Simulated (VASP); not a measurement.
# Ba8Zr8HO24 (a cell with a defect) in VASP: single point with PBE

Aim: the single point of Ba8Zr8HO24 (a cell with a defect) with PBE.

All numbers are computed with VASP 6.6.1; they aren't measurements. Logs are shortened: lines on timing, memory, paths and dates and some standing lists are left out, and cuts for length are marked.

### Step 1. The cell of the first run

The cell holds a defect, 41 atoms: a = 8.454 Å, b = 8.454 Å, c = 8.454 Å, α = 90.00°, β = 90.00°, γ = 90.00°.

### Step 2. Single point, PBE

The input, INCAR:

```
PREC = Accurate ; ENCUT = 520
EDIFF = 1E-6 ; ISMEAR = 0
SIGMA = 0.02 ; LREAL = Auto
LASPH = T ; NELM = 100
ALGO = Normal ; ISIF = 2
LWAVE = F ; LCHARG = T
GGA = PE ; LELF = T
LVHAR = T ; NBANDS = 186
NELECT = 320.0 ; LUSENCCL = F
```

The input, KPOINTS:

```
Automatic mesh
0
Gamma
  2 2 2
  0.5 0.5 0.5
```

The input, POSCAR:

```
Ba8Zr8HO24
1.0
    0.0000000000      0.0000000000     -8.4543252743
    0.0000000000     -8.4543252743      0.0000000000
   -8.4543252743      0.0000000000      0.0000000000
Ba Zr O H
8 8 24 1
Direct
    0.4964606712      0.0000013011      0.5003863541
    1.0034652944      0.0000002366      0.5003045025
    0.4953552015      0.5000001612      0.5047506290
    1.0046532070      0.4999986235      0.5047529947
    0.4855500429     -0.0000505067      0.9917032676
    1.0143911811     -0.0000512164      0.9918070015
    0.4927098100      0.5000016989      0.9957843739
    1.0073706326      0.4999998064      0.9957055977
    0.2500026828      0.2506371510      0.2495854999
    0.7500218875      0.2640671996      0.2515586911
    0.2500007903      0.7493563111      0.2495765104
    0.7500198767      0.7360275123      0.2514243220
    0.2499927471      0.2505272664      0.7474508958
    0.7499984676      0.2476960529      0.7531017312
    0.2499928654      0.7494305926      0.7474244005
    0.7499992955      0.7522233642      0.7530123095
    0.2500329632      0.2600858056     -0.0015114157
    0.7499606171      0.2121550735      0.0032517083
    0.2500269308      0.7398748921     -0.0015409864
    0.7499660581      0.7875833711      0.0031324794
    0.2499889620      0.2389969553      0.4993847366
    0.7500345438      0.2703907084      0.4976504764
    0.2499964138      0.7609663446      0.4993536282
    0.7500278017      0.7295867854      0.4975698076
    0.2495575852      0.5000047742      0.2599030589
    0.7504915879      0.5000128174      0.2154535035
    0.2504321671      1.0000018601      0.2378044297
    0.7495834137      1.0000203122      0.2657518994
    0.2501711173      0.4999735476      0.7376878459
    0.7498186779      0.4999405467      0.7758691306
    0.2498329472      0.9999708700      0.7583459108
    0.7501816874      0.9999575041      0.7217706679
   -0.0014017677      0.2514212466      0.2503383690
    0.5014164777      0.2523466901      0.2503855638
   -0.0013998752      0.7486431850      0.2502585282
    0.5014135206      0.7477146662      0.2502902279
   -0.0000676577      0.2502409041      0.7500757061
    0.5000635607      0.2498431195      0.7500013063
   -0.0000623350      0.7496651471      0.7499985858
    0.5000593025      0.7500618671      0.7499400359
    0.7498419796      0.0004087848      0.1495460559
```

Potentials or basis: VASP PAW PBE potentials, release 64 (Ba_sv, Zr_sv, O, H).

Started as:

```sh
$ cat potpaw_PBE.64/Ba_sv/POTCAR potpaw_PBE.64/Zr_sv/POTCAR potpaw_PBE.64/O/POTCAR potpaw_PBE.64/H/POTCAR > POTCAR
$ mpirun -np 1 vasp_std > vasp.out
```

OUTCAR:

```text
PREC = Accurate
   ENCUT = 520
   EDIFF = 1E-6
   ISMEAR = 0
   LREAL = Auto
   LASPH = T
   NELM = 100
   ISIF = 2
   GGA = PE
   NELECT = 320.0

 ion  position               nearest neighbor table
   1  0.496  0.000  0.500-  32 2.85  21 2.90  23 2.90  28 2.92  38 2.99  40 2.99  34 3.00  36 3.00
                            31 3.02  27 3.04  22 3.13  24 3.13  13 3.63  15 3.63   9 3.65  11 3.65
   2  0.003  0.000  0.500-  32 2.84  21 2.90  23 2.90  28 2.92  37 2.99  39 2.99  33 3.00  35 3.00
                            31 3.02  27 3.05  22 3.13  24 3.13  13 3.63  15 3.63   9 3.65  11 3.65
   3  0.495  0.500  0.505-  29 2.86  24 2.90  22 2.90  25 2.93  40 2.96  38 2.96  34 3.00  36 3.00
                            23 3.03  21 3.03  30 3.14  26 3.26  15 3.60  13 3.60  10 3.63  12 3.63
   4  0.005  0.500  0.505-  29 2.86  24 2.90  22 2.90  25 2.93  39 2.96  37 2.96  33 3.01  35 3.01
                            23 3.03  21 3.03  30 3.15  26 3.26  15 3.60  13 3.60  10 3.63  12 3.63
   5  0.486  1.000  0.992-  41 2.60  31 2.80  18 2.87  20 2.87  27 2.88  38 2.94  40 2.94  19 2.97
                            17 2.97  36 3.06  34 3.06  32 3.20  28 3.22  15 3.57  13 3.57  11 3.63
   6  0.014  1.000  0.992-  41 2.60  31 2.80  18 2.87  20 2.87  27 2.88  37 2.94  39 2.94  19 2.97
                            17 2.97  35 3.05  33 3.05  32 3.19  28 3.22  15 3.57  13 3.57  11 3.63
   7  0.493  0.500  0.996-  30 2.86  26 2.86  19 2.88  17 2.89  40 2.97  38 2.97  29 2.99  36 3.00
                            34 3.00  25 3.04  20 3.26  18 3.26  15 3.61  13 3.61  11 3.64   9 3.64
   8  0.007  0.500  0.996-  26 2.86  30 2.86  19 2.88  17 2.89  39 2.96  37 2.96  29 3.00  35 3.01
                            33 3.01  25 3.03  20 3.26  18 3.27  15 3.61  13 3.61  11 3.64   9 3.64
   9  0.250  0.251  0.250-  25 2.11  21 2.11  27 2.12  17 2.12  33 2.13  34 2.13   6 3.63   5 3.63
                             7 3.64   8 3.64   2 3.65   1 3.65   4 3.66   3 3.66
  10  0.750  0.264  0.252-  26 2.02  22 2.08  34 2.10  33 2.10  18 2.14  28 2.24  41 2.39   4 3.63
                             3 3.63   7 3.66   8 3.66   2 3.74   1 3.74   6 3.85   5 3.85
  11  0.250  0.749  0.250-  25 2.11  23 2.11  27 2.12  19 2.12  35 2.13  36 2.13   6 3.63   5 3.63
                             7 3.64   8 3.64   2 3.65   1 3.65   4 3.66   3 3.66
  12  0.750  0.736  0.251-  26 2.02  24 2.08  36 2.10  35 2.10  20 2.14  28 2.24   4 3.63   3 3.63
                             7 3.66   8 3.66   2 3.74   1 3.74   6 3.85   5 3.85
  13  0.250  0.251  0.747-  21 2.10  29 2.11  37 2.11  38 2.11  31 2.12  17 2.12   5 3.57   6 3.57
                             4 3.60   3 3.60   8 3.61   7 3.61   1 3.63   2 3.63
  14  0.750  0.248  0.753-  32 2.11  38 2.11  37 2.11  18 2.14  30 2.14  22 2.17   5 3.67   6 3.67
                             7 3.67   8 3.67   1 3.68   2 3.68   3 3.69   4 3.69
  15  0.250  0.749  0.747-  23 2.10  29 2.11  39 2.11  40 2.11  31 2.12  19 2.12   5 3.57   6 3.57
                             4 3.60   3 3.60   8 3.61   7 3.61   1 3.63   2 3.63
  16  0.750  0.752  0.753-  32 2.11  40 2.11  39 2.11  20 2.14  30 2.14  24 2.17   5 3.67   6 3.67
                             7 3.67   8 3.67   1 3.68   2 3.68   3 3.69   4 3.69
  17  0.250  0.260  0.998-  13 2.12   9 2.12   8 2.89   7 2.89   5 2.97   6 2.97
  18  0.750  0.212  0.003-  14 2.14  10 2.14   5 2.87   6 2.87   7 3.26   8 3.27
  19  0.250  0.740  0.998-  15 2.12  11 2.12   8 2.88   7 2.88   5 2.97   6 2.97
  20  0.750  0.788  0.003-  16 2.14  12 2.14   5 2.87   6 2.87   7 3.26   8 3.26
  21  0.250  0.239  0.499-  13 2.10   9 2.11   1 2.90   2 2.90   4 3.03   3 3.03
  22  0.750  0.270  0.498-  10 2.08  14 2.17   4 2.90   3 2.90   2 3.13   1 3.13
  23  0.250  0.761  0.499-  15 2.10  11 2.11   1 2.90   2 2.90   4 3.03   3 3.03
  24  0.750  0.730  0.498-  12 2.08  16 2.17   4 2.90   3 2.90   2 3.13   1 3.13
  25  0.250  0.500  0.260-  11 2.11   9 2.11   4 2.93   3 2.93   8 3.03   7 3.04
  26  0.750  0.500  0.215-  10 2.02  12 2.02   8 2.86   7 2.86   4 3.26   3 3.26
  27  0.250  0.000  0.238-   9 2.12  11 2.12   5 2.88   6 2.88   1 3.04   2 3.05
  28  0.750  0.000  0.266-  41 0.98  12 2.24  10 2.24   1 2.92   2 2.92   5 3.22   6 3.22
  29  0.250  0.500  0.738-  13 2.11  15 2.11   3 2.86   4 2.86   7 2.99   8 3.00
  30  0.750  0.500  0.776-  14 2.14  16 2.14   7 2.86   8 2.86   3 3.14   4 3.15
  31  0.250  1.000  0.758-  15 2.12  13 2.12   6 2.80   5 2.80   2 3.02   1 3.02
  32  0.750  1.000  0.722-  16 2.11  14 2.11   2 2.84   1 2.85   6 3.19   5 3.20
  33  0.999  0.251  0.250-  10 2.10   9 2.13   2 3.00   4 3.01   8 3.01   6 3.05
  34  0.501  0.252  0.250-  10 2.10   9 2.13   3 3.00   1 3.00   7 3.00   5 3.06
  35  0.999  0.749  0.250-  12 2.10  11 2.13   2 3.00   4 3.01   8 3.01   6 3.05
  36  0.501  0.748  0.250-  12 2.10  11 2.13   3 3.00   7 3.00   1 3.00   5 3.06
  37  1.000  0.250  0.750-  14 2.11  13 2.11   6 2.94   4 2.96   8 2.96   2 2.99
  38  0.500  0.250  0.750-  14 2.11  13 2.11   5 2.94   3 2.96   7 2.97   1 2.99
  39  1.000  0.750  0.750-  16 2.11  15 2.11   6 2.94   4 2.96   8 2.96   2 2.99
  40  0.500  0.750  0.750-  16 2.11  15 2.11   5 2.94   3 2.96   7 2.97   1 2.99
  41  0.750  0.000  0.150-  28 0.98  10 2.39   5 2.60   6 2.60

  LATTYP: Found a simple cubic cell.
 ALAT       =     8.4543252743

  Lattice vectors:

 A1 = (   0.0000000000,   0.0000000000,  -8.4543252743)
 A2 = (   0.0000000000,  -8.4543252743,   0.0000000000)
 A3 = (  -8.4543252743,   0.0000000000,   0.0000000000)

Analysis of symmetry for initial positions (statically):
=====================================================================
 Subroutine PRICEL returns:
 Original cell was already a primitive cell.

 Routine SETGRP: Setting up the symmetry group for a
 simple cubic supercell.
[... 155 lines left out ...]
 -0.250000  0.250000  0.250000      2.000000
 -0.250000 -0.250000  0.250000      2.000000
  0.250000 -0.250000  0.250000      2.000000
   k-points           NKPTS =      4   k-points in BZ     NKDIM =      4   number of bands    NBANDS=    186
   number of dos      NEDOS =    301   number of ions     NIONS =     41
   total plane-waves  NPLWV = 262144
   dimension x,y,z NGX =    64 NGY =   64 NGZ =   64
   dimension x,y,z NGXF=   128 NGYF=  128 NGZF=  128
   ions per type =               8   8  24   1
   NGX,Y,Z   is equivalent  to a cutoff of  12.58, 12.58, 12.58 a.u.
   NGXF,Y,Z  is equivalent  to a cutoff of  25.17, 25.17, 25.17 a.u.
 SYSTEM =  unknown system
   PREC   = accura    normal or accurate (medium, high low for compatibility)
   ISTART =      0    job   : 0-new  1-cont  2-samecut
   ICHARG =      2    charge: 1-file 2-atom 10-const
   ISPIN  =      1    spin polarized calculation?
   LNONCOLLINEAR =      F non collinear calculations
   LSORBIT =      F    spin-orbit coupling
   LASPH  =      T    aspherical Exc in radial PAW
   ENCUT  =  520.0 eV  38.22 Ry    6.18 a.u.  15.72 15.72 15.72*2*pi/ulx,y,z
   NELM   =    100;   NELMIN=  2; NELMDL= -5     # of ELM steps
   EDIFF  = 0.1E-05   stopping-criterion for ELM
   LREAL  =      T    real-space projection
   EDIFFG = 0.1E-04   stopping-criterion for IOM
   NSW    =      0    number of steps for IOM
   IBRION =     -1    ionic relax: 0-MD 1-quasi-New 2-CG
   NFREE  =      0    steps in history (QN), initial steepest desc. (CG)
   ISIF   =      2    stress and relaxation
   ISYM   =      2    0-nonsym 1-usesym 2-fastsym
   POTIM  = 0.5000    time-step for ionic-motion
   TEBEG  =    0.0;   TEEND  =   0.0 temperature during run
   PSTRESS=    0.0 pullay stress
   NELECT =     320.0000    total number of electrons
   NUPDOWN=      -1.0000    fix difference up-down
   EMIN   =  10.00;   EMAX   =-10.00  energy-range for DOS
   EFERMI =   0.00;   METHOD = LEGACY
   ISMEAR =     0;   SIGMA  =   0.02  broadening in eV -4-tet -1-fermi 0-gaus
   EFERMI_NEDOS =   21; number of points for ismear=-14 and -15
   IALGO  =     38    algorithm
   IMIX   =      4    mixing-type and parameters
     AMIX     =   0.40;   BMIX     =  1.00
     AMIX_MAG =   1.60;   BMIX_MAG =  1.00
  volume/ion in A,a.u.               =      14.74        99.46
  Fermi-wavevector in a.u.,A,eV,Ry     =   1.324481  2.502907 23.868034  1.754251
  Thomas-Fermi vector in A             =   2.454013
   LORBIT       =      0    0 simple, 1 ext, 2 COOP (PROOUT), +10 PAW based schemes
   GGA     = PE    functional components
   LHFCALC =     F    Hartree Fock is set to
   AEXX    =    0.0000 exact exchange contribution
   IVDW    =     0    specifies the selected vdW correction
   LEPSILON=     F    determine dielectric tensor
   LRPA    =     F    only Hartree local field effects (RPA)
 non-spin polarized calculation
 Gauss-broadening in eV      SIGMA  =   0.02
  energy-cutoff  :      520.00
  volume of cell :      604.28
 maximum number of plane-waves:     16257
 NGX is ok and might be reduce to    64
   NGX = 31   NGY = 31   NGZ = 31

 number of electron     319.9999946 magnetization

 Free energy of the ion-electron system (eV)
  ---------------------------------------------------
  ext. energy  EPLUGINS =         0.00000000
  ---------------------------------------------------
  free energy    TOTEN  =      -342.00677994 eV

  energy without entropy =     -342.00677994  energy(sigma->0) =     -342.00677994

 E-fermi :   3.6333     XC(G=0): -10.6349

 val. band max:        3.4461775389   @ k =  -0.2500   0.2500   0.2500
 cond. band min:       7.3734656512   @ k =  -0.2500  -0.2500   0.2500
 fundamental gap:      3.9272881123
 Fermi energy:         3.6332964000

 k-point     1 :       0.2500    0.2500    0.2500
  band No.  band energies     occupation
      1     -43.7173      2.00000
      2     -43.7138      2.00000
      3     -43.6155      2.00000
      4     -43.6134      2.00000
      5     -43.5310      2.00000
      6     -43.5289      2.00000
[... 689 lines left out ...]
    171       8.7520      0.00000
    172       8.7709      0.00000
 [bands above 172 left out]

------------------------ aborting loop because EDIFF is reached ----------------------------------------

  FORCE on cell =-STRESS in cart. coord.  units (eV):
  Direction    XX          YY          ZZ          XY          YZ          ZX
  --------------------------------------------------------------------------------------
  -------------------------------------------------------------------------------------
  Total       -5.8847584      0.5104765     -0.3505658      0.0260537     -0.0017856     -0.0122986
  in kB      -15.6027936      1.3534726     -0.9294868      0.0690786     -0.0047343     -0.0326083
  external PRESSURE =      -5.0596026 kB  Pullay stress =       0.0000000 kB

 VOLUME and BASIS-vectors are now :
 -----------------------------------------------------------------------------
  energy-cutoff  :      520.00
  volume of cell :      604.28
      direct lattice vectors                 reciprocal lattice vectors
     0.000000000  0.000000000 -8.454325274    -0.000000000 -0.000000000 -0.118282650
     0.000000000 -8.454325274  0.000000000    -0.000000000 -0.118282650 -0.000000000
    -8.454325274  0.000000000  0.000000000    -0.118282650 -0.000000000 -0.000000000

 POSITION                                       TOTAL-FORCE (eV/Angst)
 -----------------------------------------------------------------------------------
     -4.23043     -0.00001     -4.19724         0.019791      0.000131     -0.015200
     -4.22974     -0.00000     -0.02930         0.019668      0.000115      0.014915
     -4.26733     -4.22716     -4.18789         0.012586      0.000089     -0.012680
     -4.26735     -4.22715     -0.03934         0.012738      0.000046      0.012920
     -8.38418     -8.45390     -4.10500        -0.016730     -0.000049     -0.015822
     -8.38506     -8.45389     -0.12167        -0.016687     -0.000153      0.015344
[... 33 lines left out ...]
     -6.34024     -6.34127     -4.22766         0.000571      0.000369     -0.001241
     -1.26431     -0.00346     -6.33941         0.109662      0.001023     -0.000431
 -----------------------------------------------------------------------------------
    total drift:                                0.002969      0.000356      0.002904

  FREE ENERGIE OF THE ION-ELECTRON SYSTEM (eV)
  ---------------------------------------------------
  free  energy   TOTEN  =      -342.0067799350 eV

  energy  without entropy=     -342.0067799350  energy(sigma->0) =     -342.00677994
```

Run time: 77 s. Hardware: 1 × NVIDIA H100 80GB with 1 thread of Intel Xeon 8481C, shared host; peak memory 1.6 GiB.

Results:

| Quantity | Value |
| --- | --- |
| Free energy | -342.0068 eV |
| Largest force | 0.110 eV/Å |

Forces on the atoms (eV/Å):
```
Ba   0.020  0.000 -0.015
Ba   0.020  0.000  0.015
Ba   0.013  0.000 -0.013
Ba   0.013  0.000  0.013
Ba  -0.017  0.000 -0.016
Ba  -0.017  0.000  0.015
Ba  -0.009  0.000 -0.011
Ba  -0.009  0.000  0.010
Zr  -0.002  0.003  0.000
Zr  -0.004  0.012  0.000
Zr  -0.002 -0.003  0.000
Zr  -0.005 -0.013  0.000
Zr   0.002 -0.003  0.000
Zr   0.001  0.001  0.000
Zr   0.002  0.003  0.000
Zr   0.000 -0.001  0.000
O   -0.001  0.007 -0.001
O   -0.009 -0.032  0.001
O   -0.001 -0.007 -0.001
O   -0.010  0.032  0.000
O    0.003 -0.015  0.000
O   -0.001  0.023  0.000
O    0.002  0.014  0.000
O   -0.002 -0.023  0.000
O    0.008  0.000  0.000
O   -0.032  0.000 -0.002
O   -0.013  0.000  0.000
O   -0.090  0.000  0.000
O   -0.012  0.000  0.001
O    0.033  0.000 -0.001
O    0.029  0.000  0.000
O   -0.040  0.000  0.000
O    0.005  0.000  0.004
O    0.005  0.004 -0.002
O    0.004 -0.001  0.005
O    0.003 -0.003 -0.002
O    0.001  0.000  0.002
O    0.001  0.000 -0.002
O    0.001  0.000  0.002
O    0.001  0.000 -0.001
H    0.110  0.001  0.000
```

Levels at points of the mesh, in eV from the Fermi level:
```csv
k point,band 158,band 159,band 160,band 161,band 162,band 163
"(0.25, 0.25, 0.25)",-0.27,-0.20,-0.19,3.74,3.76,3.79
```

Caveat: the cell carries a net charge on a neutralising background, which shifts energy and pressure; the cell is charged against a uniform background, so pressure and absolute levels hang on convention; spin-orbit coupling is left out, which moves the levels of the heavy elements.
